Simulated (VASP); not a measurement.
# LiRu (Fd-3m) in VASP: settings compared

Aim: see how the results for LiRu move with the level of theory and the settings. Levels: PBE, LDA. Tasks: single point.

Everything below comes from runs of VASP 6.6.1. Logs are shortened: lines on timing, memory, paths and dates and some standing lists are left out, and cuts for length are marked.

## (1) The cell of the first run

Symmetry: Fd-3m, No. 227, cubic system. Conventional cell: a = 5.885 Å, b = 5.885 Å, c = 5.885 Å, α = 90.00°, β = 90.00°, γ = 90.00°. Within 3.4 Å of Li (site symmetry -43m) lie 4 Li at 2.55 Å and 10 Ru at 2.55 to 2.94 Å. Ru (site symmetry -43m) has 10 Li at 2.55 to 2.94 Å and 4 Ru at 2.55 Å within 3.4 Å.

The cell was generated, and may not be a known phase.

## (2) Single point, PBE, collinear spin, ferromagnetic start

File INCAR:

```
PREC = Accurate
ENCUT = 520
EDIFF = 1E-6
ISMEAR = 0
SIGMA = 0.1
LREAL = False
LASPH = True
NELM = 150
ALGO = Normal
ISIF = 2
LWAVE = False
LCHARG = True
ISPIN = 2
MAGMOM = 0 0 1 1
LORBIT = 11
LMAXMIX = 4
GGA = PE
LELF = True
LVHAR = True
NBANDS = 29
```

File KPOINTS:

```
regular mesh
0
Gamma
  6 6 6
```

File POSCAR:

```
LiRu
1.0
    0.0000000000      2.9425249869      2.9425249869
    2.9425249869      0.0000000000      2.9425249869
    2.9425249869      2.9425249869      0.0000000000
Li Ru
2 2
Direct
    0.7500000000      0.7500000000      0.7500000000
    0.5000000000      0.5000000000      0.5000000000
    0.2500000000      0.2500000000      0.2500000000
    0.0000000000      0.0000000000      0.0000000000
```

Potentials or basis: VASP PAW PBE potentials, release 64 (Li_sv, Ru_pv).

Launch:

```bash
$ cat potpaw_PBE.64/Li_sv/POTCAR potpaw_PBE.64/Ru_pv/POTCAR > POTCAR
$ mpirun -np 1 vasp_std > vasp.out
```

OUTCAR:

```text
PREC = Accurate
   ENCUT = 520
   EDIFF = 1E-6
   ISMEAR = 0
   LREAL = False
   LASPH = True
   NELM = 150
   ISIF = 2
   ISPIN = 2
   LORBIT = 11
   GGA = PE

 ion  position               nearest neighbor table
   1  0.750  0.750  0.750-   2 2.55   2 2.55   2 2.55   4 2.55   4 2.55   4 2.55   4 2.55   2 2.55
                             3 2.94   3 2.94   3 2.94   3 2.94   3 2.94   3 2.94
   2  0.500  0.500  0.500-   3 2.55   3 2.55   3 2.55   1 2.55   1 2.55   1 2.55   3 2.55   1 2.55
                             4 2.94   4 2.94   4 2.94   4 2.94   4 2.94   4 2.94
   3  0.250  0.250  0.250-   4 2.55   4 2.55   4 2.55   2 2.55   2 2.55   2 2.55   4 2.55   2 2.55
                             1 2.94   1 2.94   1 2.94   1 2.94   1 2.94   1 2.94
   4  0.000  0.000  0.000-   1 2.55   1 2.55   1 2.55   3 2.55   3 2.55   3 2.55   3 2.55   1 2.55
                             2 2.94   2 2.94   2 2.94   2 2.94   2 2.94   2 2.94

  LATTYP: Found a face centered cubic cell.
 ALAT       =     5.8850499738

  Lattice vectors:

 A1 = (   0.0000000000,   2.9425249869,   2.9425249869)
 A2 = (   2.9425249869,   0.0000000000,   2.9425249869)
 A3 = (   2.9425249869,   2.9425249869,   0.0000000000)

Analysis of symmetry for initial positions (statically):
=====================================================================
 Subroutine PRICEL returns:
 Original cell was already a primitive cell.

 Routine SETGRP: Setting up the symmetry group for a
 face centered cubic supercell.

 Subroutine GETGRP returns: Found 48 space group operations
 (whereof 24 operations were pure point group operations)
 out of a pool of 48 trial point group operations.

The static configuration has the point symmetry T_d .
 The point group associated with its full space group is O_h .

Analysis of symmetry for dynamics (positions and initial velocities):
=====================================================================
 Subroutine PRICEL returns:
 Original cell was already a primitive cell.

 Routine SETGRP: Setting up the symmetry group for a
 face centered cubic supercell.

 Subroutine GETGRP returns: Found 48 space group operations
 (whereof 24 operations were pure point group operations)
 out of a pool of 48 trial point group operations.

The dynamic configuration has the point symmetry T_d .
 The point group associated with its full space group is O_h .

Analysis of structural, dynamic, and magnetic symmetry:
=====================================================================
 Subroutine PRICEL returns:
 Original cell was already a primitive cell.

 Routine SETGRP: Setting up the symmetry group for a
 face centered cubic supercell.

 Subroutine GETGRP returns: Found 48 space group operations
 (whereof 24 operations were pure point group operations)
 out of a pool of 48 trial point group operations.

The overall configuration has the point symmetry T_d .
 The point group associated with its full space group is O_h .

 Subroutine INISYM returns: Found 48 space group operations
 (whereof 24 operations are pure point group operations),
 and found     1 'primitive' translations

----------------------------------------------------------------------------------------

                                     Primitive cell

  volume of cell :      50.9554

  direct lattice vectors                    reciprocal lattice vectors
     0.000000000  2.942524987  2.942524987    -0.169922091  0.169922091  0.169922091
     2.942524987  0.000000000  2.942524987     0.169922091 -0.169922091  0.169922091
     2.942524987  2.942524987  0.000000000     0.169922091  0.169922091 -0.169922091

  length of vectors
     4.161358744  4.161358744  4.161358744     0.294313696  0.294313696  0.294313696

  position of ions in fractional coordinates (direct lattice)
     0.750000000  0.750000000  0.750000000
     0.500000000  0.500000000  0.500000000
     0.250000000  0.250000000  0.250000000
     0.000000000  0.000000000  0.000000000

  ion indices of the primitive-cell ions
   primitive index   ion index
                 1           1
[... 43 lines left out ...]
   GGA     = PE    functional components
   LHFCALC =     F    Hartree Fock is set to
   AEXX    =    0.0000 exact exchange contribution
   IVDW    =     0    specifies the selected vdW correction
   LEPSILON=     F    determine dielectric tensor
   LRPA    =     F    only Hartree local field effects (RPA)
 spin polarized calculation
 Gauss-broadening in eV      SIGMA  =   0.10
  energy-cutoff  :      520.00
  volume of cell :       50.96
 maximum number of plane-waves:      1384
   NGX = 15   NGY = 15   NGZ = 15

 number of electron      34.0000001 magnetization       0.0059992

 number of electron      34.0000001 magnetization      -0.0004834

 Free energy of the ion-electron system (eV)
  ---------------------------------------------------
  ext. energy  EPLUGINS =         0.00000000
  ---------------------------------------------------
  free energy    TOTEN  =       -21.88790938 eV

  energy without entropy =      -21.87462023  energy(sigma->0) =      -21.88126481

 E-fermi :   7.4339     XC(G=0): -11.5747

 val. band max:        7.3429261444   @ k =   0.5000   0.3333   0.0000
 cond. band min:       7.4556774645   @ k =  -0.3333   0.3333   0.1667
 fundamental gap:      0.1127513201
 Fermi energy:         7.4339380398

 spin component 1

 k-point     1 :       0.0000    0.0000    0.0000
  band No.  band energies     occupation
      1     -37.4215      1.00000
      2     -37.3315      1.00000
      3     -35.3941      1.00000
      4     -35.3941      1.00000
      5     -35.3941      1.00000
      6     -34.9399      1.00000
[... 501 lines left out ...]
     28      20.0334      0.00000
     29      21.4765      0.00000
 Fermi energy:         7.4339380398

 spin component 2

 k-point     1 :       0.0000    0.0000    0.0000
  band No.  band energies     occupation
      1     -37.4216      1.00000
      2     -37.3315      1.00000
      3     -35.3941      1.00000
      4     -35.3941      1.00000
      5     -35.3941      1.00000
      6     -34.9399      1.00000
[... 501 lines left out ...]
     28      20.0331      0.00000
     29      21.4762      0.00000

------------------------ aborting loop because EDIFF is reached ----------------------------------------

  FORCE on cell =-STRESS in cart. coord.  units (eV):
  Direction    XX          YY          ZZ          XY          YZ          ZX
  --------------------------------------------------------------------------------------
  -------------------------------------------------------------------------------------
  Total       -0.0243004     -0.0243004     -0.0243004     -0.0000000      0.0000000      0.0000000
  in kB       -0.7640694     -0.7640694     -0.7640694     -0.0000000      0.0000000      0.0000000
  external PRESSURE =      -0.7640694 kB  Pullay stress =       0.0000000 kB

 VOLUME and BASIS-vectors are now :
 -----------------------------------------------------------------------------
  energy-cutoff  :      520.00
  volume of cell :       50.96
      direct lattice vectors                 reciprocal lattice vectors
     0.000000000  2.942524987  2.942524987    -0.169922091  0.169922091  0.169922091
     2.942524987  0.000000000  2.942524987     0.169922091 -0.169922091  0.169922091
     2.942524987  2.942524987  0.000000000     0.169922091  0.169922091 -0.169922091

 POSITION                                       TOTAL-FORCE (eV/Angst)
 -----------------------------------------------------------------------------------
      4.41379      4.41379      4.41379         0.000000      0.000000      0.000000
      2.94252      2.94252      2.94252        -0.000000     -0.000000     -0.000000
      1.47126      1.47126      1.47126         0.000000      0.000000      0.000000
      0.00000      0.00000      0.00000        -0.000000     -0.000000     -0.000000
 -----------------------------------------------------------------------------------
    total drift:                               -0.000000      0.000000      0.000000

  FREE ENERGIE OF THE ION-ELECTRON SYSTEM (eV)
  ---------------------------------------------------
  free  energy   TOTEN  =       -21.8879093811 eV

  energy  without entropy=      -21.8746202318  energy(sigma->0) =      -21.88126481

 total charge

# of ion       s       p       d       tot
------------------------------------------
    1        2.050   0.092   0.000   2.141
    2        2.050   0.092   0.000   2.141
    3        0.421   6.216   5.980  12.616
    4        0.421   6.216   5.980  12.616
--------------------------------------------------
tot          4.940  12.615  11.959  29.514

 magnetization (x)

# of ion       s       p       d       tot
------------------------------------------
    1       -0.000  -0.000   0.000  -0.000
    2       -0.000  -0.000   0.000  -0.000
    3       -0.000  -0.000  -0.000  -0.000
    4       -0.000  -0.000  -0.000  -0.000
--------------------------------------------------
tot         -0.000  -0.000  -0.000  -0.000
```

Run time: 19 s. Hardware: 1 thread of Intel Xeon 8481C, shared host; peak memory 0.21 GiB.

Results:

```
Free energy                                           : -21.8879 eV
Band gap on the k mesh                                : zero (filled and empty bands overlap)
Net moment                                            : 0.00 μB per cell
Valence electrons inside the program's atomic spheres : Li 2.14; Ru 12.62
```

Levels at points of the mesh, in eV from the Fermi level:
Spin up:
```
           k point  band 14  band 15  band 16  band 17  band 18  band 19  band 20  band 21
(0.00, 0.00, 0.00)    -3.12    -1.37    -1.37    -1.37     0.95     0.95     6.94     6.94
(0.50, 0.00, 0.00)    -3.08    -1.37    -0.38    -0.38     0.43     0.43     1.12     6.35
(0.50, 0.50, 0.00)    -2.48    -1.36    -1.36     0.62     0.62     1.16     1.16     1.72
```
Spin down:
| k point | band 14 | band 15 | band 16 | band 17 | band 18 | band 19 | band 20 | band 21 |
| --- | --- | --- | --- | --- | --- | --- | --- | --- |
| (0.00, 0.00, 0.00) | -3.12 | -1.37 | -1.37 | -1.37 | 0.95 | 0.95 | 6.94 | 6.94 |
| (0.50, 0.00, 0.00) | -3.08 | -1.37 | -0.38 | -0.38 | 0.43 | 0.43 | 1.12 | 6.35 |
| (0.50, 0.50, 0.00) | -2.48 | -1.36 | -1.36 | 0.62 | 0.62 | 1.16 | 1.16 | 1.72 |

Caveat: the cutoff is under 1.25 times the usual one of these potentials, so pressure, stress and relaxed cells hold a basis-set (Pulay) error; an empty level that is flat over the whole mesh can mark a ghost state of the potentials, or a narrow d or f band.

## (3) Single point, PBE (11.97 Å³/atom)

This run uses another cell than the first one, of 11.97 Å³/atom.

File INCAR:

```
SYSTEM = LiRu
PREC = Accurate
ENCUT = 520
EDIFF = 1E-7
ISMEAR = 0
SIGMA = 0.1
LREAL = .FALSE.
LASPH = .TRUE.
NELM = 100
ALGO = Fast
ISIF = 2
LWAVE = .FALSE.
LCHARG = .FALSE.
GGA = PE
NBANDS = 25
```

File KPOINTS:

```
regular mesh
0
G
  14 14 14
  0 0 0
```

File POSCAR:

```
LiRu
1.0
    0.0000000000      2.8824566017      2.8824566017
    2.8824566017      0.0000000000      2.8824566017
    2.8824566017      2.8824566017      0.0000000000
Li Ru
2 2
Direct
    0.7500000000      0.7500000000      0.7500000000
    0.5000000000      0.5000000000      0.5000000000
    0.2500000000      0.2500000000      0.2500000000
    0.0000000000      0.0000000000      0.0000000000
```

Potentials or basis: VASP PAW PBE potentials, release 64 (Li_sv, Ru_pv).

Launch:

```bash
$ cat potpaw_PBE.64/Li_sv/POTCAR potpaw_PBE.64/Ru_pv/POTCAR > POTCAR
$ mpirun -np 1 vasp_std > vasp.out
```

Wall time 98 s (1 thread of Intel Xeon 8481C, shared host); peak memory 0.24 GiB.

It converged, with:

| Item | Value |
| --- | --- |
| Free energy | -21.8118 eV |
| Band gap on the k mesh | zero (bands 17 and 18 overlap by 1.37 eV) |

Levels at points of the mesh, in eV from the Fermi level:
```
           k point  band 14  band 15  band 16  band 17  band 18  band 19  band 20  band 21
(0.00, 0.00, 0.00)    -3.44    -1.56    -1.56    -1.56     1.00     1.00     6.99     6.99
(0.50, 0.00, 0.00)    -3.40    -1.44    -0.48    -0.48     0.41     0.41     1.14     6.61
(0.50, 0.50, 0.00)    -2.66    -1.57    -1.57     0.61     0.61     1.06     1.06     1.81
```

Caveat: the cutoff is under 1.25 times the usual one of these potentials, so pressure, stress and relaxed cells hold a basis-set (Pulay) error.

## (4) Single point, PBE (11.21 Å³/atom)

This run uses another cell than the first one, of 11.21 Å³/atom.

File INCAR:

```
PREC = Accurate
ENCUT = 520
EDIFF = 1E-7
ISMEAR = 0
SIGMA = 0.1
LREAL = F
LASPH = T
NELM = 100
ALGO = Normal
ISIF = 2
LWAVE = F
LCHARG = F
GGA = PE
NBANDS = 25
```

File KPOINTS:

```
Automatic mesh
0
Gamma
  14 14 14
```

File POSCAR:

```
LiRu
1.0
    0.0000000000      2.8197745304      2.8197745304
    2.8197745304      0.0000000000      2.8197745304
    2.8197745304      2.8197745304      0.0000000000
Li Ru
2 2
Direct
    0.7500000000      0.7500000000      0.7500000000
    0.5000000000      0.5000000000      0.5000000000
    0.2500000000      0.2500000000      0.2500000000
    0.0000000000      0.0000000000      0.0000000000
```

Launch:

```bash
$ cat potpaw_PBE.64/Li_sv/POTCAR potpaw_PBE.64/Ru_pv/POTCAR > POTCAR
$ mpirun -np 1 vasp_std > vasp.out
```

It took 81 s on 1 thread of Intel Xeon 8481C, shared host; peak memory 0.24 GiB.

The run converged. Its results:

- Free energy: -21.5055 eV
- Band gap on the k mesh: zero (bands 17 and 18 overlap by 1.50 eV)

Levels at points of the mesh, in eV from the Fermi level:
```csv
k point,band 13,band 14,band 15,band 16,band 17,band 18,band 19,band 20,band 21,band 22
"(0.00, 0.00, 0.00)",-3.72,-3.72,-1.69,-1.69,-1.69,1.13,1.13,7.10,7.10,7.10
"(0.50, 0.00, 0.00)",-3.70,-3.70,-1.43,-0.50,-0.50,0.47,0.47,1.24,6.98,6.98
"(0.50, 0.50, 0.00)",-2.76,-2.76,-1.73,-1.73,0.68,0.68,1.05,1.05,1.99,1.99
```

Caveat: the cutoff is under 1.25 times the usual one of these potentials, so pressure, stress and relaxed cells hold a basis-set (Pulay) error.

## (5) Single point, LDA

File INCAR:

```
PREC     = Accurate       # precision mode
ENCUT    = 520            # plane-wave cutoff, eV
EDIFF    = 1E-6           # SCF threshold, eV
ISMEAR   = 0              # smearing method
SIGMA    = 0.1            # smearing width, eV
LREAL    = F              # projectors in reciprocal space
LASPH    = T              # aspherical terms in the spheres
NELM     = 100            # most SCF steps
ALGO     = Fast           # electronic algorithm
ISIF     = 2              # what is computed and relaxed
LWAVE    = F              # write WAVECAR
LCHARG   = T              # write CHGCAR
GGA      = CA             # functional
LELF     = T              # ELF
LVHAR    = T            
NBANDS   = 25             # bands
```

KPOINTS is that of step 4.

File POSCAR:

```
LiRu
1.0
    0.0000000000      2.9425249869      2.9425249869
    2.9425249869      0.0000000000      2.9425249869
    2.9425249869      2.9425249869      0.0000000000
Li Ru
2 2
Direct
    0.7500000000      0.7500000000      0.7500000000
    0.5000000000      0.5000000000      0.5000000000
    0.2500000000      0.2500000000      0.2500000000
    0.0000000000      0.0000000000      0.0000000000
```

Potentials or basis: VASP PAW LDA potentials, release 64 (Li_sv, Ru_pv).

Launch:

```bash
$ cat potpaw_LDA.64/Li_sv/POTCAR potpaw_LDA.64/Ru_pv/POTCAR > POTCAR
$ mpirun -np 1 vasp_std > vasp.out
```

It took 2.9 min on 1 thread of Intel Xeon (Emerald Rapids), shared host; peak memory 0.23 GiB.

Results (log left out):

| Item | Value |
| --- | --- |
| Free energy | -24.9602 eV |
| Band gap on the k mesh | zero (bands 17 and 18 overlap by 1.25 eV) |

Levels at points of the mesh, in eV from the Fermi level:
```
           k point  band 13  band 14  band 15  band 16  band 17  band 18  band 19  band 20  band 21  band 22
(0.00, 0.00, 0.00)    -3.19    -3.19    -1.45    -1.45    -1.45     0.90     0.90     6.84     6.84     6.84
(0.50, 0.00, 0.00)    -3.15    -3.15    -1.39    -0.45    -0.45     0.37     0.37     1.05     6.25     6.25
(0.50, 0.50, 0.00)    -2.57    -2.57    -1.43    -1.43     0.55     0.55     1.07     1.07     1.66     1.66
```

Caveat: the cutoff is under 1.25 times the usual one of these potentials, so pressure, stress and relaxed cells hold a basis-set (Pulay) error.

## (6) Single point, PBE (12.36 Å³/atom)

This run uses another cell than the first one, of 12.36 Å³/atom.

File INCAR:

```
SYSTEM = LiRu
PREC = Accurate
ENCUT = 520
EDIFF = 1E-7
ISMEAR = 0
SIGMA = 0.1
LREAL = .FALSE.
LASPH = .TRUE.
NELM = 80
ALGO = Fast
ISIF = 2
LWAVE = .FALSE.
LCHARG = .FALSE.
GGA = PE
NBANDS = 25
```

File KPOINTS:

```
Automatic mesh
0
G
  14 14 14
  0 0 0
```

File POSCAR:

```
LiRu
1.0
    0.0000000000      2.9128004800      2.9128004800
    2.9128004800      0.0000000000      2.9128004800
    2.9128004800      2.9128004800      0.0000000000
Li Ru
2 2
Direct
    0.7500000000      0.7500000000      0.7500000000
    0.5000000000      0.5000000000      0.5000000000
    0.2500000000      0.2500000000      0.2500000000
    0.0000000000      0.0000000000      0.0000000000
```

Potentials or basis: VASP PAW PBE potentials, release 64 (Li_sv, Ru_pv).

Launch:

```bash
$ cat potpaw_PBE.64/Li_sv/POTCAR potpaw_PBE.64/Ru_pv/POTCAR > POTCAR
$ mpirun -np 1 vasp_std > vasp.out
```

Wall time 2.9 min (1 thread of Intel Xeon 8481C, shared host); peak memory 0.25 GiB.

It converged, with:

* Free energy: -21.8789 eV
* Band gap on the k mesh: zero (bands 17 and 18 overlap by 1.31 eV)

Levels at points of the mesh, in eV from the Fermi level:
| k point | band 15 | band 16 | band 17 | band 18 | band 19 | band 20 |
| --- | --- | --- | --- | --- | --- | --- |
| (0.00, 0.00, 0.00) | -1.50 | -1.50 | -1.50 | 0.94 | 0.94 | 6.93 |
| (0.50, 0.00, 0.00) | -1.44 | -0.46 | -0.46 | 0.39 | 0.39 | 1.10 |
| (0.50, 0.50, 0.00) | -1.50 | -1.50 | 0.58 | 0.58 | 1.07 | 1.07 |

Caveat: the cutoff is under 1.25 times the usual one of these potentials, so pressure, stress and relaxed cells hold a basis-set (Pulay) error.

## (7) Overview

| level | potentials or basis | spin | cell | k mesh | gap on the mesh (eV) |
| --- | --- | --- | --- | --- | --- |
| PBE | VASP PAW PBE potentials, release 64 (Li_sv, Ru_pv) | collinear, ferromagnetic start | a = 4.161 Å, angles 60.0°, 4 atoms | 6 × 6 × 6 | none |
| PBE | VASP PAW PBE potentials, release 64 (Li_sv, Ru_pv) | off | a = 4.076 Å, angles 60.0°, 4 atoms | 14 × 14 × 14 | none |
| PBE | VASP PAW PBE potentials, release 64 (Li_sv, Ru_pv) | off | a = 3.988 Å, angles 60.0°, 4 atoms | 14 × 14 × 14 | none |
| LDA | VASP PAW LDA potentials, release 64 (Li_sv, Ru_pv) | off | a = 4.161 Å, angles 60.0°, 4 atoms | 14 × 14 × 14 | none |
| PBE | VASP PAW PBE potentials, release 64 (Li_sv, Ru_pv) | off | a = 4.119 Å, angles 60.0°, 4 atoms | 14 × 14 × 14 | none |

Alike in all rows: task single point; cutoff (eV) 520; smearing gaussian 0.1 eV.

Caveats: the cutoff is under 1.25 times the usual one of these potentials, so pressure, stress and relaxed cells hold a basis-set (Pulay) error; an empty level that is flat over the whole mesh can mark a ghost state of the potentials, or a narrow d or f band (at least some runs).

Absolute energies hang on the potentials; compare differences alone.

The gap in the log of VASP goes by the Fermi energy; the results here count the filled bands.